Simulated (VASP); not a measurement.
# TlPdN (Immm) in VASP: single point with PBE

Aim: the single point of TlPdN with PBE.

All numbers are computed with VASP 6.6.1; they aren't measurements. Logs are shortened: lines on timing, memory, paths and dates and some standing lists are left out, and cuts for length are marked.

**1. The cell of the first run**

It takes space group Immm (No. 71, orthorhombic). The conventional cell has a = 3.714 Å, b = 5.784 Å, c = 5.963 Å, α = 90.00°, β = 90.00°, γ = 90.00°. Tl (site symmetry mmm) has 6 N at 2.89 to 3.51 Å and 6 Pd at 2.98 to 3.44 Å and 2 Tl at 3.71 Å within 3.8 Å. Within 2.5 Å of Pd (site symmetry mmm) lie 2 N at 1.86 Å. N (site symmetry mmm) has 2 Pd at 1.86 Å within 2.5 Å.

The cell was generated, and may not be a known phase.

**2. Single point, PBE**

INCAR

```
PREC = Accurate
ENCUT = 600
EDIFF = 1E-6
ISMEAR = 0
SIGMA = 0.15
LREAL = F
LASPH = T
NELM = 120
ALGO = Normal
ISIF = 2
LWAVE = F
LCHARG = F
GGA = PE
NBANDS = 21
GGA_COMPAT = F
```

KPOINTS

```
Automatic mesh
0
Gamma
  5 5 5
```

POSCAR

```
TlPdN
1.0
   -1.8571473138      2.8918510258      2.9813893268
    1.8571473138     -2.8918510258      2.9813893268
    1.8571473138      2.8918510258     -2.9813893268
Tl Pd N
1 1 1
Direct
    0.0000000000      0.5000000000      0.5000000000
    0.5000000000      0.0000000000      0.5000000000
    0.5000000000      0.5000000000      0.0000000000
```

Potentials or basis: VASP PAW PBE potentials, release 64 (Tl_d, Pd, N).

On the command line:

```sh
$ cat potpaw_PBE.64/Tl_d/POTCAR potpaw_PBE.64/Pd/POTCAR potpaw_PBE.64/N/POTCAR > POTCAR
$ mpirun -np 1 vasp_std > vasp.out
```

OUTCAR:

```text
PREC = Accurate
   ENCUT = 600
   EDIFF = 1E-6
   ISMEAR = 0
   LREAL = F
   LASPH = T
   NELM = 120
   ISIF = 2
   GGA = PE

 ion  position               nearest neighbor table
   1  0.000  0.500  0.500-   3 2.89   3 2.89   2 2.98   2 2.98   2 3.44   2 3.44   2 3.44   2 3.44

   2  0.500  0.000  0.500-   3 1.86   3 1.86   1 2.98   1 2.98   1 3.44   1 3.44   1 3.44   1 3.44

   3  0.500  0.500  0.000-   2 1.86   2 1.86   1 2.89   1 2.89

  LATTYP: Found a body centered orthorhombic cell.
 ALAT       =     3.7142946276
 B/A-ratio  =     1.5571468156
 C/A-ratio  =     1.6053596312

  Lattice vectors:

 A1 = (  -1.8571473138,   2.8918510258,   2.9813893268)
 A2 = (   1.8571473138,  -2.8918510258,   2.9813893268)
 A3 = (   1.8571473138,   2.8918510258,  -2.9813893268)

Analysis of symmetry for initial positions (statically):
=====================================================================
 Subroutine PRICEL returns:
 Original cell was already a primitive cell.

 Routine SETGRP: Setting up the symmetry group for a
 body centered orthorhombic supercell.

 Subroutine GETGRP returns: Found  8 space group operations
 (whereof  8 operations were pure point group operations)
 out of a pool of  8 trial point group operations.

The static configuration has the point symmetry D_2h.

Analysis of symmetry for dynamics (positions and initial velocities):
=====================================================================
 Subroutine PRICEL returns:
 Original cell was already a primitive cell.

 Routine SETGRP: Setting up the symmetry group for a
 body centered orthorhombic supercell.

 Subroutine GETGRP returns: Found  8 space group operations
 (whereof  8 operations were pure point group operations)
 out of a pool of  8 trial point group operations.

The dynamic configuration has the point symmetry D_2h.

 Subroutine INISYM returns: Found  8 space group operations
 (whereof  8 operations are pure point group operations),
 and found     1 'primitive' translations

----------------------------------------------------------------------------------------

                                     Primitive cell

  volume of cell :      64.0473

  direct lattice vectors                    reciprocal lattice vectors
    -1.857147314  2.891851026  2.981389327     0.000000000  0.172899640  0.167707047
     1.857147314 -2.891851026  2.981389327     0.269230123  0.000000000  0.167707047
     1.857147314  2.891851026 -2.981389327     0.269230123  0.172899640  0.000000000

  length of vectors
     4.549778107  4.549778107  4.549778107     0.240873284  0.317191603  0.319967412

  position of ions in fractional coordinates (direct lattice)
     0.000000000  0.500000000  0.500000000
     0.500000000  0.000000000  0.500000000
     0.500000000  0.500000000  0.000000000

  ion indices of the primitive-cell ions
   primitive index   ion index
                 1           1
                 2           2
                 3           3

----------------------------------------------------------------------------------------

 KPOINTS: Automatic mesh

Automatic generation of k-mesh.
 Grid dimensions read from file:
 generate k-points for:    5    5    5

 Generating k-lattice:

  Cartesian coordinates                     Fractional coordinates (reciprocal lattice)
     0.000000000  0.034579928  0.033541409     0.200000000  0.000000000 -0.000000000
     0.053846025  0.000000000  0.033541409    -0.000000000  0.200000000  0.000000000
     0.053846025  0.034579928  0.000000000    -0.000000000  0.000000000  0.200000000

  Length of vectors
     0.048174657  0.063438321  0.063993482

  Shift w.r.t. Gamma in fractional coordinates (k-lattice)
     0.000000000  0.000000000  0.000000000

 Subroutine IBZKPT returns following result:
 ===========================================

 Found     27 irreducible k-points:

 Following reciprocal coordinates:
            Coordinates               Weight
  0.000000  0.000000  0.000000      1.000000
  0.200000  0.000000 -0.000000      4.000000
  0.400000  0.000000 -0.000000      4.000000
  0.000000  0.200000 -0.000000      4.000000
  0.200000  0.200000 -0.000000      8.000000
  0.400000  0.200000 -0.000000      8.000000
[... 16 lines left out ...]
 -0.400000 -0.200000  0.200000      4.000000
 -0.200000 -0.200000  0.200000      2.000000
 [... further k-points ...]
   k-points           NKPTS =     27   k-points in BZ     NKDIM =     27   number of bands    NBANDS=     21
   number of dos      NEDOS =    301   number of ions     NIONS =      3
   total plane-waves  NPLWV =  46656
   dimension x,y,z NGX =    36 NGY =   36 NGZ =   36
   dimension x,y,z NGXF=    72 NGYF=   72 NGZF=   72
   ions per type =               1   1   1
   NGX,Y,Z   is equivalent  to a cutoff of  13.15, 13.15, 13.15 a.u.
   NGXF,Y,Z  is equivalent  to a cutoff of  26.31, 26.31, 26.31 a.u.
 SYSTEM =  unknown system
   PREC   = accura    normal or accurate (medium, high low for compatibility)
   ISTART =      0    job   : 0-new  1-cont  2-samecut
   ICHARG =      2    charge: 1-file 2-atom 10-const
   ISPIN  =      1    spin polarized calculation?
   LNONCOLLINEAR =      F non collinear calculations
   LSORBIT =      F    spin-orbit coupling
   LASPH  =      T    aspherical Exc in radial PAW
   ENCUT  =  600.0 eV  44.10 Ry    6.64 a.u.   9.09  9.09  9.09*2*pi/ulx,y,z
   NELM   =    120;   NELMIN=  2; NELMDL= -5     # of ELM steps
   EDIFF  = 0.1E-05   stopping-criterion for ELM
   LREAL  =      F    real-space projection
   EDIFFG = 0.1E-04   stopping-criterion for IOM
   NSW    =      0    number of steps for IOM
   IBRION =     -1    ionic relax: 0-MD 1-quasi-New 2-CG
   NFREE  =      0    steps in history (QN), initial steepest desc. (CG)
   ISIF   =      2    stress and relaxation
   ISYM   =      2    0-nonsym 1-usesym 2-fastsym
   POTIM  = 0.5000    time-step for ionic-motion
   TEBEG  =    0.0;   TEEND  =   0.0 temperature during run
   PSTRESS=    0.0 pullay stress
   NELECT =      28.0000    total number of electrons
   NUPDOWN=      -1.0000    fix difference up-down
   EMIN   =  10.00;   EMAX   =-10.00  energy-range for DOS
   EFERMI =   0.00;   METHOD = LEGACY
   ISMEAR =     0;   SIGMA  =   0.15  broadening in eV -4-tet -1-fermi 0-gaus
   EFERMI_NEDOS =   21; number of points for ismear=-14 and -15
   IALGO  =     38    algorithm
   IMIX   =      4    mixing-type and parameters
     AMIX     =   0.40;   BMIX     =  1.00
     AMIX_MAG =   1.60;   BMIX_MAG =  1.00
  volume/ion in A,a.u.               =      21.35       144.07
  Fermi-wavevector in a.u.,A,eV,Ry     =   1.242493  2.347971 21.004513  1.543788
  Thomas-Fermi vector in A             =   2.376845
   LORBIT       =      0    0 simple, 1 ext, 2 COOP (PROOUT), +10 PAW based schemes
   GGA     = PE    functional components
   LHFCALC =     F    Hartree Fock is set to
   AEXX    =    0.0000 exact exchange contribution
   IVDW    =     0    specifies the selected vdW correction
   LEPSILON=     F    determine dielectric tensor
   LRPA    =     F    only Hartree local field effects (RPA)
 non-spin polarized calculation
 Gauss-broadening in eV      SIGMA  =   0.15
  energy-cutoff  :      600.00
  volume of cell :       64.05
 maximum number of plane-waves:      2162
   NGX = 19   NGY = 19   NGZ = 19

 number of electron      28.0000001 magnetization

 Free energy of the ion-electron system (eV)
  ---------------------------------------------------
  ext. energy  EPLUGINS =         0.00000000
  ---------------------------------------------------
  free energy    TOTEN  =       -14.03039646 eV

  energy without entropy =      -14.02057554  energy(sigma->0) =      -14.02548600

 E-fermi :   4.8234     XC(G=0):  -9.9469

 val. band max:        4.7871540115   @ k =   0.4000   0.2000  -0.0000
 cond. band min:       4.9310148084   @ k =   0.0000   0.2000  -0.0000
 fundamental gap:      0.1438607969
 Fermi energy:         4.8233638822

 k-point     1 :       0.0000    0.0000    0.0000
  band No.  band energies     occupation
      1     -10.0585      2.00000
      2      -6.4080      2.00000
      3      -6.2001      2.00000
      4      -6.1817      2.00000
      5      -6.1778      2.00000
      6      -6.1597      2.00000
[... 13 lines left out ...]
     20      12.3122      0.00000
     21      14.7539      0.00000

 k-point     2 :       0.2000    0.0000   -0.0000
  band No.  band energies     occupation
      1     -10.0242      2.00000
      2      -6.4052      2.00000
      3      -6.1814      2.00000
      4      -6.1793      2.00000
      5      -6.1753      2.00000
      6      -6.1669      2.00000
[... 13 lines left out ...]
     20      13.9878      0.00000
     21      14.2845      0.00000

 k-point     3 :       0.4000    0.0000   -0.0000
  band No.  band energies     occupation
      1      -9.9675      2.00000
      2      -6.4045      2.00000
      3      -6.2007      2.00000
      4      -6.1780      2.00000
      5      -6.1514      2.00000
      6      -6.1464      2.00000
[... 13 lines left out ...]
     20      13.3776      0.00000
     21      13.9698      0.00000
[... 457 lines left out ...]
 k-point    23 :      -0.4000   -0.2000    0.2000
  band No.  band energies     occupation
      1      -9.9840      2.00000
      2      -6.4031      2.00000
      3      -6.1681      2.00000
      4      -6.1486      2.00000
      5      -6.1454      2.00000
      6      -6.1290      2.00000
[... 13 lines left out ...]
     20      14.9032      0.00000
     21      15.9513      0.00000

 k-point    24 :      -0.2000   -0.2000    0.2000
  band No.  band energies     occupation
      1     -10.0243      2.00000
      2      -6.3967      2.00000
      3      -6.1680      2.00000
      4      -6.1666      2.00000
      5      -6.1582      2.00000
      6      -6.1260      2.00000
[... 13 lines left out ...]
     20      14.5168      0.00000
     21      14.7662      0.00000

 [... further k-points ...]

------------------------ aborting loop because EDIFF is reached ----------------------------------------

  FORCE on cell =-STRESS in cart. coord.  units (eV):
  Direction    XX          YY          ZZ          XY          YZ          ZX
  --------------------------------------------------------------------------------------
  -------------------------------------------------------------------------------------
  Total       -0.0686884      0.0661035     -0.0862059     -0.0000000      0.0000000      0.0000000
  in kB       -1.7182762      1.6536147     -2.1564863     -0.0000000      0.0000000      0.0000000
  external PRESSURE =      -0.7403826 kB  Pullay stress =       0.0000000 kB

 VOLUME and BASIS-vectors are now :
 -----------------------------------------------------------------------------
  energy-cutoff  :      600.00
  volume of cell :       64.05
      direct lattice vectors                 reciprocal lattice vectors
    -1.857147314  2.891851026  2.981389327     0.000000000  0.172899640  0.167707047
     1.857147314 -2.891851026  2.981389327     0.269230123  0.000000000  0.167707047
     1.857147314  2.891851026 -2.981389327     0.269230123  0.172899640  0.000000000

 POSITION                                       TOTAL-FORCE (eV/Angst)
 -----------------------------------------------------------------------------------
      1.85715      0.00000      0.00000        -0.000000      0.000000     -0.000000
      0.00000      2.89185      0.00000         0.000000     -0.000000      0.000000
      0.00000      0.00000      2.98139        -0.000000      0.000000     -0.000000
 -----------------------------------------------------------------------------------
    total drift:                                0.000000      0.000000     -0.000000

  FREE ENERGIE OF THE ION-ELECTRON SYSTEM (eV)
  ---------------------------------------------------
  free  energy   TOTEN  =       -14.0303964625 eV

  energy  without entropy=      -14.0205755399  energy(sigma->0) =      -14.02548600
```

Run time: 21 s. Hardware: 1 thread of Intel Xeon 8481C, shared host; peak memory 0.23 GiB.

What came out:

* Free energy: -14.0304 eV
* Pressure: -0.1 GPa
* Band gap on the k mesh: zero (bands 14 and 15 overlap by 2.45 eV)

Caveat: the k points lie up to 0.40 Å⁻¹ apart, too coarse for converged energies and pressures of a metal; spin-orbit coupling is left out, which moves the levels of the heavy elements.

The gap in the log of VASP goes by the Fermi energy; the results here count the filled bands.